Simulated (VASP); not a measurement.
# SiO2 (P3_221) in VASP: single point with PBE+D3(BJ)

Aim: the single point of SiO2 with PBE+D3(BJ).

All numbers are computed with VASP 6.6.1; they aren't measurements. Logs are shortened: lines on timing, memory, paths and dates and some standing lists are left out, and cuts for length are marked.

## Step 1: The cell of the first run

The structure is trigonal, space group P3_221 (No. 154). Conventional cell: a = 4.917 Å, b = 4.917 Å, c = 5.423 Å, α = 90.00°, β = 90.00°, γ = 120.00°. Within 2.2 Å of Si (site symmetry 2) lie 4 O at 1.62 to 1.63 Å. O (site symmetry 1) has 2 Si at 1.62 to 1.63 Å within 2.2 Å.

## Step 2: Single point, PBE+D3(BJ)

INCAR

```
PREC = Accurate ; ENCUT = 520
EDIFF = 1E-6 ; ISMEAR = 0
SIGMA = 0.02 ; LREAL = False
LASPH = True ; NELM = 80
ALGO = Normal ; ISIF = 2
LWAVE = False ; LCHARG = False
GGA = PE ; IVDW = 12
NBANDS = 34
```

KPOINTS

```
regular mesh
0
Gamma
  6 6 4
```

POSCAR

```
SiO2
1.0
    4.9174816608      0.0000000000      0.0000000000
   -2.4587408304      4.2586640409      0.0000000000
    0.0000000000      0.0000000000      5.4226224950
Si O
3 6
Direct
    0.4662493943      0.0000000000      0.6666666667
    0.0000000000      0.4662493943      0.3333333333
    0.5337506057      0.5337506057      0.0000000000
    0.2737061067      0.4101938265      0.2200185250
    0.5898061735     -0.1364877198      0.8866851916
    1.1364877198      0.7262938933      0.5533518583
    0.4101938265      0.2737061067      0.7799814750
   -0.1364877198      0.5898061735      0.1133148084
    0.7262938933      1.1364877198      0.4466481417
```

Potentials or basis: VASP PAW PBE potentials, release 64 (Si, O).

Run with:

```console
$ cat potpaw_PBE.64/Si/POTCAR potpaw_PBE.64/O/POTCAR > POTCAR
$ mpirun -np 1 vasp_std > vasp.out
```

OUTCAR:

```text
PREC = Accurate
   ENCUT = 520
   EDIFF = 1E-6
   ISMEAR = 0
   LREAL = False
   LASPH = True
   NELM = 80
   ISIF = 2
   GGA = PE
   IVDW = 12
 IVDW          = 12

 ion  position               nearest neighbor table
   1  0.466  0.000  0.667-   7 1.62   6 1.62   5 1.63   9 1.63   3 3.07   3 3.07   2 3.07   2 3.07

   2  0.000  0.466  0.333-   4 1.62   9 1.62   8 1.63   6 1.63   3 3.07   3 3.07   1 3.07   1 3.07

   3  0.534  0.534  0.000-   8 1.62   5 1.62   4 1.63   7 1.63   2 3.07   2 3.07   1 3.07   1 3.07

   4  0.274  0.410  0.220-   2 1.62   3 1.63
   5  0.590  0.864  0.887-   3 1.62   1 1.63
   6  0.136  0.726  0.553-   1 1.62   2 1.63
   7  0.410  0.274  0.780-   1 1.62   3 1.63
   8  0.864  0.590  0.113-   3 1.62   2 1.63
   9  0.726  0.136  0.447-   2 1.62   1 1.63

  LATTYP: Found a hexagonal cell.
 ALAT       =     4.9174816608
 C/A-ratio  =     1.1027234811

  Lattice vectors:

 A1 = (   4.9174816608,   0.0000000000,   0.0000000000)
 A2 = (  -2.4587408304,   4.2586640409,   0.0000000000)
 A3 = (   0.0000000000,   0.0000000000,   5.4226224950)

Analysis of symmetry for initial positions (statically):
=====================================================================
 Subroutine PRICEL returns:
 Original cell was already a primitive cell.

 Routine SETGRP: Setting up the symmetry group for a
 hexagonal supercell.

 Subroutine GETGRP returns: Found  6 space group operations
 (whereof  2 operations were pure point group operations)
 out of a pool of 24 trial point group operations.

The static configuration has the point symmetry C_2 .
 The point group associated with its full space group is D_3 .

Analysis of symmetry for dynamics (positions and initial velocities):
=====================================================================
 Subroutine PRICEL returns:
 Original cell was already a primitive cell.

 Routine SETGRP: Setting up the symmetry group for a
 hexagonal supercell.

 Subroutine GETGRP returns: Found  6 space group operations
 (whereof  2 operations were pure point group operations)
 out of a pool of 24 trial point group operations.

The dynamic configuration has the point symmetry C_2 .
 The point group associated with its full space group is D_3 .

 Subroutine INISYM returns: Found  6 space group operations
 (whereof  2 operations are pure point group operations),
 and found     1 'primitive' translations

----------------------------------------------------------------------------------------

                                     Primitive cell

  volume of cell :     113.5600

  direct lattice vectors                    reciprocal lattice vectors
     4.917481661  0.000000000  0.000000000     0.203356122  0.117407712  0.000000000
    -2.458740830  4.258664041  0.000000000     0.000000000  0.234815423  0.000000000
     0.000000000  0.000000000  5.422622495     0.000000000  0.000000000  0.184412616

  length of vectors
     4.917481661  4.917481661  5.422622495     0.234815423  0.234815423  0.184412616

  position of ions in fractional coordinates (direct lattice)
     0.466249394  0.000000000  0.666666667
     0.000000000  0.466249394  0.333333333
     0.533750606  0.533750606  0.000000000
     0.273706107  0.410193826  0.220018525
     0.589806174  0.863512280  0.886685192
     0.136487720  0.726293893  0.553351858
     0.410193826  0.273706107  0.779981475
     0.863512280  0.589806174  0.113314808
     0.726293893  0.136487720  0.446648142

  ion indices of the primitive-cell ions
   primitive index   ion index
                 1           1
                 2           2
                 3           3
                 4           4
                 5           5
                 6           6
                 7           7
                 8           8
                 9           9

----------------------------------------------------------------------------------------

 KPOINTS: regular mesh

Automatic generation of k-mesh.
 Grid dimensions read from file:
 generate k-points for:    6    6    4

 Generating k-lattice:

  Cartesian coordinates                     Fractional coordinates (reciprocal lattice)
     0.033892687  0.019567952  0.000000000     0.166666667  0.000000000  0.000000000
     0.000000000  0.039135904  0.000000000     0.000000000  0.166666667  0.000000000
     0.000000000  0.000000000  0.046103154     0.000000000  0.000000000  0.250000000

  Length of vectors
     0.039135904  0.039135904  0.046103154

  Shift w.r.t. Gamma in fractional coordinates (k-lattice)
     0.000000000  0.000000000  0.000000000

 Subroutine IBZKPT returns following result:
 ===========================================

 Found     24 irreducible k-points:

 Following reciprocal coordinates:
            Coordinates               Weight
  0.000000  0.000000  0.000000      1.000000
  0.166667 -0.000000  0.000000      6.000000
  0.333333 -0.000000  0.000000      6.000000
  0.500000 -0.000000  0.000000      3.000000
  0.166667  0.166667  0.000000      6.000000
  0.333333  0.166667  0.000000     12.000000
[... 16 lines left out ...]
  0.333333  0.166667  0.500000     12.000000
  0.333333  0.333333  0.500000      2.000000
   k-points           NKPTS =     24   k-points in BZ     NKDIM =     24   number of bands    NBANDS=     34
   number of dos      NEDOS =    301   number of ions     NIONS =      9
   total plane-waves  NPLWV =  64000
   dimension x,y,z NGX =    40 NGY =   40 NGZ =   40
   dimension x,y,z NGXF=    80 NGYF=   80 NGZF=   80
   ions per type =               3   6
   NGX,Y,Z   is equivalent  to a cutoff of  13.52, 13.52, 12.26 a.u.
   NGXF,Y,Z  is equivalent  to a cutoff of  27.05, 27.05, 24.53 a.u.
 SYSTEM =  unknown system
   PREC   = accura    normal or accurate (medium, high low for compatibility)
   ISTART =      0    job   : 0-new  1-cont  2-samecut
   ICHARG =      2    charge: 1-file 2-atom 10-const
   ISPIN  =      1    spin polarized calculation?
   LNONCOLLINEAR =      F non collinear calculations
   LSORBIT =      F    spin-orbit coupling
   LASPH  =      T    aspherical Exc in radial PAW
   ENCUT  =  520.0 eV  38.22 Ry    6.18 a.u.   9.14  9.14 10.08*2*pi/ulx,y,z
   NELM   =     80;   NELMIN=  2; NELMDL= -5     # of ELM steps
   EDIFF  = 0.1E-05   stopping-criterion for ELM
   LREAL  =      F    real-space projection
   EDIFFG = 0.1E-04   stopping-criterion for IOM
   NSW    =      0    number of steps for IOM
   IBRION =     -1    ionic relax: 0-MD 1-quasi-New 2-CG
   NFREE  =      0    steps in history (QN), initial steepest desc. (CG)
   ISIF   =      2    stress and relaxation
   ISYM   =      2    0-nonsym 1-usesym 2-fastsym
   POTIM  = 0.5000    time-step for ionic-motion
   TEBEG  =    0.0;   TEEND  =   0.0 temperature during run
   PSTRESS=    0.0 pullay stress
   NELECT =      48.0000    total number of electrons
   NUPDOWN=      -1.0000    fix difference up-down
   EMIN   =  10.00;   EMAX   =-10.00  energy-range for DOS
   EFERMI =   0.00;   METHOD = LEGACY
   ISMEAR =     0;   SIGMA  =   0.02  broadening in eV -4-tet -1-fermi 0-gaus
   EFERMI_NEDOS =   21; number of points for ismear=-14 and -15
   IALGO  =     38    algorithm
   IMIX   =      4    mixing-type and parameters
     AMIX     =   0.40;   BMIX     =  1.00
     AMIX_MAG =   1.60;   BMIX_MAG =  1.00
  volume/ion in A,a.u.               =      12.62        85.15
  Fermi-wavevector in a.u.,A,eV,Ry     =   1.228608  2.321733 20.537697  1.509478
  Thomas-Fermi vector in A             =   2.363527
   LORBIT       =      0    0 simple, 1 ext, 2 COOP (PROOUT), +10 PAW based schemes
   GGA     = PE    functional components
   LHFCALC =     F    Hartree Fock is set to
   AEXX    =    0.0000 exact exchange contribution
   IVDW    =    12    specifies the selected vdW correction
   LEPSILON=     F    determine dielectric tensor
   LRPA    =     F    only Hartree local field effects (RPA)
 non-spin polarized calculation
 Gauss-broadening in eV      SIGMA  =   0.02
  energy-cutoff  :      520.00
  volume of cell :      113.56
 maximum number of plane-waves:      3072
 NGX is ok and might be reduce to    40
   NGX = 19   NGY = 19   NGZ = 21

 number of electron      47.9999995 magnetization

 Free energy of the ion-electron system (eV)
  ---------------------------------------------------
  ext. energy  EPLUGINS =         0.00000000
  ---------------------------------------------------
  free energy    TOTEN  =       -71.08882851 eV

  energy without entropy =      -71.08882851  energy(sigma->0) =      -71.08882851

 E-fermi :   1.2264     XC(G=0):  -9.2315

 val. band max:        1.0776854037   @ k =   0.3333   0.3333   0.0000
 cond. band min:       6.9085514849   @ k =   0.0000   0.0000   0.0000
 fundamental gap:      5.8308660812
 Fermi energy:         1.2264112103

 k-point     1 :       0.0000    0.0000    0.0000
  band No.  band energies     occupation
      1     -18.2355      2.00000
      2     -16.7380      2.00000
      3     -16.7380      2.00000
      4     -16.0919      2.00000
      5     -16.0919      2.00000
      6     -16.0874      2.00000
[... 26 lines left out ...]
     33      13.3565      0.00000
     34      13.3565      0.00000

 k-point     2 :       0.1667   -0.0000    0.0000
  band No.  band energies     occupation
      1     -18.1543      2.00000
      2     -16.8242      2.00000
      3     -16.7272      2.00000
      4     -16.1324      2.00000
      5     -16.1076      2.00000
      6     -16.0799      2.00000
[... 26 lines left out ...]
     33      13.2069      0.00000
     34      13.3731      0.00000
[... 775 lines left out ...]
     33      12.3409      0.00000
     34      12.8452      0.00000

 k-point    24 :       0.3333    0.3333    0.5000
  band No.  band energies     occupation
      1     -17.6471      2.00000
      2     -17.0334      2.00000
      3     -17.0334      2.00000
      4     -16.1975      2.00000
      5     -16.1494      2.00000
      6     -16.1494      2.00000
[... 26 lines left out ...]
     33      12.6600      0.00000
     34      12.6963      0.00000

------------------------ aborting loop because EDIFF is reached ----------------------------------------

 Edisp (eV)   -1.28273

 E8    (eV) :    -0.4352

  FORCE on cell =-STRESS in cart. coord.  units (eV):
  Direction    XX          YY          ZZ          XY          YZ          ZX
  --------------------------------------------------------------------------------------
  -------------------------------------------------------------------------------------
  Total       0.05783     0.05783     0.08747     0.00000    -0.00000     0.00000
  in kB       0.81596     0.81596     1.23412     0.00000    -0.00000     0.00000
  external pressure =        0.96 kB  Pullay stress =        0.00 kB

 VOLUME and BASIS-vectors are now :
 -----------------------------------------------------------------------------
  energy-cutoff  :      520.00
  volume of cell :      113.56
      direct lattice vectors                 reciprocal lattice vectors
     4.917481661  0.000000000  0.000000000     0.203356122  0.117407712  0.000000000
    -2.458740830  4.258664041  0.000000000     0.000000000  0.234815423  0.000000000
     0.000000000  0.000000000  5.422622495     0.000000000  0.000000000  0.184412616

 POSITION                                       TOTAL-FORCE (eV/Angst)
 -----------------------------------------------------------------------------------
      2.29277      0.00000      3.61508        -0.015877     -0.000000     -0.000000
     -1.14639      1.98560      1.80754         0.007939     -0.013750     -0.000000
      1.31235      2.27306      0.00000         0.007939      0.013750     -0.000000
      0.33738      1.74688      1.19308         0.000328      0.008830     -0.003946
      0.77721      3.67741      4.80816        -0.007811     -0.004131     -0.003946
     -1.11459      3.09304      3.00062         0.007483     -0.004699     -0.003946
      1.34415      1.16562      4.22955         0.007483      0.004699      0.003946
      2.79613      2.51179      0.61446         0.000328     -0.008830      0.003946
      3.23595      0.58126      2.42200        -0.007811      0.004131      0.003946
 -----------------------------------------------------------------------------------
    total drift:                                0.000014      0.000025      0.000000

  FREE ENERGIE OF THE ION-ELECTRON SYSTEM (eV)
  ---------------------------------------------------
  free  energy   TOTEN  =       -72.3715615554 eV

  energy  without entropy=      -72.3715615554  energy(sigma->0) =      -72.37156156
```

It took 76 s on 1 thread of Intel Xeon Platinum 8488C (Sapphire Rapids), shared host; peak memory 0.26 GiB.

Results:

- Free energy: -72.3716 eV
- Pressure: 0.1 GPa
- Largest force: 0.016 eV/Å
- Band gap on the k mesh: 5.83 eV, indirect (least direct gap 6.11 eV)
- Dispersion energy per atom: -0.143 eV

Forces on the atoms (eV/Å):
```
Si  -0.016  0.000  0.000
Si   0.008 -0.014  0.000
Si   0.008  0.014  0.000
O    0.000  0.009 -0.004
O   -0.008 -0.004 -0.004
O    0.007 -0.005 -0.004
O    0.007  0.005  0.004
O    0.000 -0.009  0.004
O   -0.008  0.004  0.004
```

Levels at points of the mesh, in eV from the valence-band top:
| k point | band 20 | band 21 | band 22 | band 23 | band 24 | band 25 | band 26 | band 27 | band 28 | band 29 |
| --- | --- | --- | --- | --- | --- | --- | --- | --- | --- | --- |
| (0.00, 0.00, 0.00) | -1.02 | -1.02 | -0.80 | -0.28 | -0.28 | 5.83 | 9.18 | 9.18 | 9.75 | 9.75 |
| (0.50, 0.00, 0.00) | -1.06 | -0.98 | -0.71 | -0.27 | -0.05 | 8.09 | 8.86 | 9.46 | 9.52 | 10.54 |
| (0.00, 0.00, 0.50) | -1.41 | -1.23 | -0.28 | -0.28 | -0.07 | 7.80 | 7.80 | 9.03 | 9.57 | 9.57 |
| (0.50, 0.00, 0.50) | -1.07 | -0.87 | -0.86 | -0.57 | -0.16 | 8.60 | 9.15 | 9.55 | 9.78 | 10.12 |

A k mesh can miss the band edges. A hybrid or GW would open this gap; PBE tends to underestimate it.
